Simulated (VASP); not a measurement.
# InSb (F-43m) in VASP: single point with LDA

Aim: the single point of InSb with LDA.

Program: VASP 6.6.1. These are calculated values, not measurements. Logs are shortened: lines on timing, memory, paths and dates and some standing lists are left out, and cuts for length are marked.

## 1. The cell of the first run

Symmetry: F-43m, No. 216, cubic system. Conventional cell: a = 6.450 Å, b = 6.450 Å, c = 6.450 Å, α = 90.00°, β = 90.00°, γ = 90.00°. Within 3.7 Å of In (site symmetry -43m) lie 4 Sb at 2.79 Å. Sb (site symmetry -43m) has 4 In at 2.79 Å within 3.7 Å.

## 2. Single point, LDA

Contents of INCAR:

```
SYSTEM = InSb
PREC = Accurate ; ENCUT = 500
EDIFF = 1E-6 ; ISMEAR = -1
SIGMA = 0.05 ; LREAL = .False.
LASPH = .True. ; NELM = 120
ALGO = Normal ; ISIF = 2
LWAVE = .False. ; LCHARG = .True.
GGA = CA ; LELF = .True.
LVHAR = .True. ; NBANDS = 16
GGA_COMPAT = .False.
```

Contents of KPOINTS:

```
Automatic mesh
0
Gamma
  10 10 10
  0 0 0
```

Contents of POSCAR:

```
InSb
1.0
    3.2251331256      3.2251331256      0.0000000000
   -3.2251331256      3.2251331256      0.0000000000
    0.0000000000      3.2251331256      3.2251331256
In Sb
1 1
Direct
    0.0000000000      0.0000000000      0.0000000000
    0.7500000000      0.2500000000      0.5000000000
```

Potentials or basis: VASP PAW LDA potentials, release 64 (In_d, Sb).

Command:

```
cat potpaw_LDA.64/In_d/POTCAR potpaw_LDA.64/Sb/POTCAR > POTCAR
mpirun -np 1 vasp_std > vasp.out
```

OUTCAR:

```text
SYSTEM = InSb
   PREC = Accurate
   ENCUT = 500
   EDIFF = 1E-6
   ISMEAR = -1
   LREAL = .False.
   LASPH = .True.
   NELM = 120
   ISIF = 2
   GGA = CA

 ion  position               nearest neighbor table
   1  0.000  0.000  0.000-   2 2.79   2 2.79   2 2.79   2 2.79
   2  0.750  0.250  0.500-   1 2.79   1 2.79   1 2.79   1 2.79

  LATTYP: Found a face centered cubic cell.
 ALAT       =     6.4502662512

  Lattice vectors:

 A1 = (   0.0000000000,   3.2251331256,   3.2251331256)
 A2 = (   3.2251331256,   0.0000000000,   3.2251331256)
 A3 = (   3.2251331256,   3.2251331256,   0.0000000000)

Analysis of symmetry for initial positions (statically):
=====================================================================
 Subroutine PRICEL returns:
 Original cell was already a primitive cell.

 Routine SETGRP: Setting up the symmetry group for a
 face centered cubic supercell.

 Subroutine GETGRP returns: Found 24 space group operations
 (whereof 24 operations were pure point group operations)
 out of a pool of 48 trial point group operations.

The static configuration has the point symmetry T_d .

Analysis of symmetry for dynamics (positions and initial velocities):
=====================================================================
 Subroutine PRICEL returns:
 Original cell was already a primitive cell.

 Routine SETGRP: Setting up the symmetry group for a
 face centered cubic supercell.

 Subroutine GETGRP returns: Found 24 space group operations
 (whereof 24 operations were pure point group operations)
 out of a pool of 48 trial point group operations.

The dynamic configuration has the point symmetry T_d .

 Subroutine INISYM returns: Found 24 space group operations
 (whereof 24 operations are pure point group operations),
 and found     1 'primitive' translations

----------------------------------------------------------------------------------------

                                     Primitive cell

  volume of cell :      67.0923

  direct lattice vectors                    reciprocal lattice vectors
     3.225133126  3.225133126  0.000000000     0.155032360  0.155032360 -0.155032360
    -3.225133126  3.225133126  0.000000000    -0.155032360  0.155032360 -0.155032360
     0.000000000  3.225133126  3.225133126     0.000000000  0.000000000  0.310064720

  length of vectors
     4.561027007  4.561027007  4.561027007     0.268523924  0.268523924  0.310064720

  position of ions in fractional coordinates (direct lattice)
     0.000000000  0.000000000  0.000000000
     0.750000000  0.250000000  0.500000000

  ion indices of the primitive-cell ions
   primitive index   ion index
                 1           1
                 2           2

----------------------------------------------------------------------------------------

 KPOINTS: Automatic mesh

Automatic generation of k-mesh.
 Grid dimensions read from file:
 generate k-points for:   10   10   10

 Generating k-lattice:

  Cartesian coordinates                     Fractional coordinates (reciprocal lattice)
     0.015503236  0.015503236 -0.015503236     0.100000000  0.000000000  0.000000000
    -0.015503236  0.015503236 -0.015503236     0.000000000  0.100000000  0.000000000
     0.000000000  0.000000000  0.031006472     0.000000000  0.000000000  0.100000000

  Length of vectors
     0.026852392  0.026852392  0.031006472

  Shift w.r.t. Gamma in fractional coordinates (k-lattice)
     0.000000000  0.000000000  0.000000000

 Subroutine IBZKPT returns following result:
 ===========================================

 Found     47 irreducible k-points:

 Following reciprocal coordinates:
            Coordinates               Weight
  0.000000  0.000000  0.000000      1.000000
  0.100000  0.000000  0.000000      8.000000
  0.200000  0.000000  0.000000      8.000000
  0.300000  0.000000  0.000000      8.000000
  0.400000  0.000000  0.000000      8.000000
  0.500000  0.000000  0.000000      4.000000
[... 16 lines left out ...]
  0.300000  0.300000  0.000000     12.000000
  0.400000  0.300000  0.000000     24.000000
 [... further k-points ...]
   k-points           NKPTS =     47   k-points in BZ     NKDIM =     47   number of bands    NBANDS=     16
   number of dos      NEDOS =    301   number of ions     NIONS =      2
   total plane-waves  NPLWV =  46656
   dimension x,y,z NGX =    36 NGY =   36 NGZ =   36
   dimension x,y,z NGXF=    72 NGYF=   72 NGZF=   72
   ions per type =               1   1
   NGX,Y,Z   is equivalent  to a cutoff of  13.12, 13.12, 13.12 a.u.
   NGXF,Y,Z  is equivalent  to a cutoff of  26.24, 26.24, 26.24 a.u.
 SYSTEM =  InSb
   PREC   = accura    normal or accurate (medium, high low for compatibility)
   ISTART =      0    job   : 0-new  1-cont  2-samecut
   ICHARG =      2    charge: 1-file 2-atom 10-const
   ISPIN  =      1    spin polarized calculation?
   LNONCOLLINEAR =      F non collinear calculations
   LSORBIT =      F    spin-orbit coupling
   LASPH  =      T    aspherical Exc in radial PAW
   ENCUT  =  500.0 eV  36.75 Ry    6.06 a.u.   8.32  8.32  8.32*2*pi/ulx,y,z
   NELM   =    120;   NELMIN=  2; NELMDL= -5     # of ELM steps
   EDIFF  = 0.1E-05   stopping-criterion for ELM
   LREAL  =      F    real-space projection
   EDIFFG = 0.1E-04   stopping-criterion for IOM
   NSW    =      0    number of steps for IOM
   IBRION =     -1    ionic relax: 0-MD 1-quasi-New 2-CG
   NFREE  =      0    steps in history (QN), initial steepest desc. (CG)
   ISIF   =      2    stress and relaxation
   ISYM   =      2    0-nonsym 1-usesym 2-fastsym
   POTIM  = 0.5000    time-step for ionic-motion
   TEBEG  =    0.0;   TEEND  =   0.0 temperature during run
   PSTRESS=    0.0 pullay stress
   NELECT =      18.0000    total number of electrons
   NUPDOWN=      -1.0000    fix difference up-down
   EMIN   =  10.00;   EMAX   =-10.00  energy-range for DOS
   EFERMI =   0.00;   METHOD = LEGACY
   ISMEAR =    -1;   SIGMA  =   0.05  broadening in eV -4-tet -1-fermi 0-gaus
   EFERMI_NEDOS =   21; number of points for ismear=-14 and -15
   IALGO  =     38    algorithm
   IMIX   =      4    mixing-type and parameters
     AMIX     =   0.40;   BMIX     =  1.00
     AMIX_MAG =   1.60;   BMIX_MAG =  1.00
  volume/ion in A,a.u.               =      33.55       226.38
  Fermi-wavevector in a.u.,A,eV,Ry     =   1.055864  1.995294 15.168441  1.114849
  Thomas-Fermi vector in A             =   2.191078
   LORBIT       =      0    0 simple, 1 ext, 2 COOP (PROOUT), +10 PAW based schemes
   GGA     = CA    functional components
   LHFCALC =     F    Hartree Fock is set to
   AEXX    =    0.0000 exact exchange contribution
   IVDW    =     0    specifies the selected vdW correction
   LEPSILON=     F    determine dielectric tensor
   LRPA    =     F    only Hartree local field effects (RPA)
 non-spin polarized calculation
  energy-cutoff  :      500.00
  volume of cell :       67.09
 maximum number of plane-waves:      1724
 NGX is ok and might be reduce to    36

 number of electron      17.9999996 magnetization

 Free energy of the ion-electron system (eV)
  ---------------------------------------------------
  ext. energy  EPLUGINS =         0.00000000
  ---------------------------------------------------
  free energy    TOTEN  =        -8.21577340 eV

  energy without entropy =       -8.21542145  energy(sigma->0) =       -8.21559743

 E-fermi :   5.0975     XC(G=0):  -9.0484

 val. band max:        5.0328457222   @ k =   0.0000   0.0000   0.0000
 cond. band min:       5.4769531597   @ k =   0.5000   0.0000   0.0000
 fundamental gap:      0.4441074376
 Fermi energy:         5.0975242776

 k-point     1 :       0.0000    0.0000    0.0000
  band No.  band energies     occupation
      1      -9.5551      2.00000
      2      -9.5551      2.00000
      3      -9.5551      2.00000
      4      -9.4640      2.00000
      5      -9.4640      2.00000
      6      -5.8255      2.00000
[... 8 lines left out ...]
     15      13.3194      0.00000
     16      13.3194      0.00000

 k-point     2 :       0.1000    0.0000    0.0000
  band No.  band energies     occupation
      1      -9.5603      2.00000
      2      -9.5528      2.00000
      3      -9.5528      2.00000
      4      -9.4642      2.00000
      5      -9.4642      2.00000
      6      -5.7323      2.00000
[... 8 lines left out ...]
     15      12.6438      0.00000
     16      12.6438      0.00000

 k-point     3 :       0.2000    0.0000    0.0000
  band No.  band energies     occupation
      1      -9.5737      2.00000
      2      -9.5472      2.00000
      3      -9.5472      2.00000
      4      -9.4644      2.00000
      5      -9.4644      2.00000
      6      -5.4633      2.00000
[... 8 lines left out ...]
     15      12.2500      0.00000
     16      12.2500      0.00000

 k-point     4 :       0.3000    0.0000    0.0000
  band No.  band energies     occupation
      1      -9.5899      2.00000
      2      -9.5409      2.00000
      3      -9.5409      2.00000
      4      -9.4640      2.00000
      5      -9.4640      2.00000
      6      -5.0592      2.00000
[... 8 lines left out ...]
     15      12.5035      0.00000
     16      12.5035      0.00000
[... 324 lines left out ...]
 k-point    22 :      -0.2000    0.2000    0.0000
  band No.  band energies     occupation
      1      -9.5878      2.00000
      2      -9.5391      2.00000
      3      -9.5391      2.00000
      4      -9.4703      2.00000
      5      -9.4608      2.00000
      6      -5.3394      2.00000
[... 8 lines left out ...]
     15      12.8534      0.00000
     16      13.7106      0.00000

 k-point    23 :       0.3000    0.3000    0.0000
  band No.  band energies     occupation
      1      -9.6179      2.00000
      2      -9.5270      2.00000
      3      -9.5235      2.00000
      4      -9.4684      2.00000
      5      -9.4644      2.00000
      6      -4.1431      2.00000
[... 8 lines left out ...]
     15      12.3455      0.00000
     16      15.4883      0.00000

 k-point    24 :       0.4000    0.3000    0.0000
  band No.  band energies     occupation
      1      -9.6254      2.00000
      2      -9.5229      2.00000
      3      -9.5181      2.00000
      4      -9.4733      2.00000
      5      -9.4612      2.00000
      6      -3.9443      2.00000
[... 8 lines left out ...]
     15      13.2507      0.00000
     16      15.4279      0.00000

 [... further k-points ...]

------------------------ aborting loop because EDIFF is reached ----------------------------------------

  FORCE on cell =-STRESS in cart. coord.  units (eV):
  Direction    XX          YY          ZZ          XY          YZ          ZX
  --------------------------------------------------------------------------------------
  -------------------------------------------------------------------------------------
  Total        0.0337905      0.0337905      0.0337905      0.0000000      0.0000000     -0.0000000
  in kB        0.8069227      0.8069227      0.8069227      0.0000000      0.0000000     -0.0000000
  external PRESSURE =       0.8069227 kB  Pullay stress =       0.0000000 kB

 VOLUME and BASIS-vectors are now :
 -----------------------------------------------------------------------------
  energy-cutoff  :      500.00
  volume of cell :       67.09
      direct lattice vectors                 reciprocal lattice vectors
     3.225133126  3.225133126  0.000000000     0.155032360  0.155032360 -0.155032360
    -3.225133126  3.225133126  0.000000000    -0.155032360  0.155032360 -0.155032360
     0.000000000  3.225133126  3.225133126     0.000000000  0.000000000  0.310064720

 POSITION                                       TOTAL-FORCE (eV/Angst)
 -----------------------------------------------------------------------------------
      0.00000      0.00000      0.00000         0.000000      0.000000      0.000000
      1.61257      4.83770      1.61257        -0.000000     -0.000000     -0.000000
 -----------------------------------------------------------------------------------
    total drift:                                0.000000     -0.000000      0.000000

  FREE ENERGIE OF THE ION-ELECTRON SYSTEM (eV)
  ---------------------------------------------------
  free  energy   TOTEN  =        -8.2157734038 eV

  energy  without entropy=       -8.2154214532  energy(sigma->0) =       -8.21559743
```

It took 32 s on 1 thread of Intel Xeon 8481C, shared host; peak memory 0.2 GiB.

Results:

* Free energy: -8.2158 eV
* Pressure: 0.1 GPa
* Band gap on the k mesh: zero (filled and empty bands touch)

Caveat: semilocal functionals underestimate gaps, and a narrow one can read as zero; spin-orbit coupling is left out, which moves the levels of the heavy elements.

The gap in the log of VASP goes by the Fermi energy; the results here count the filled bands.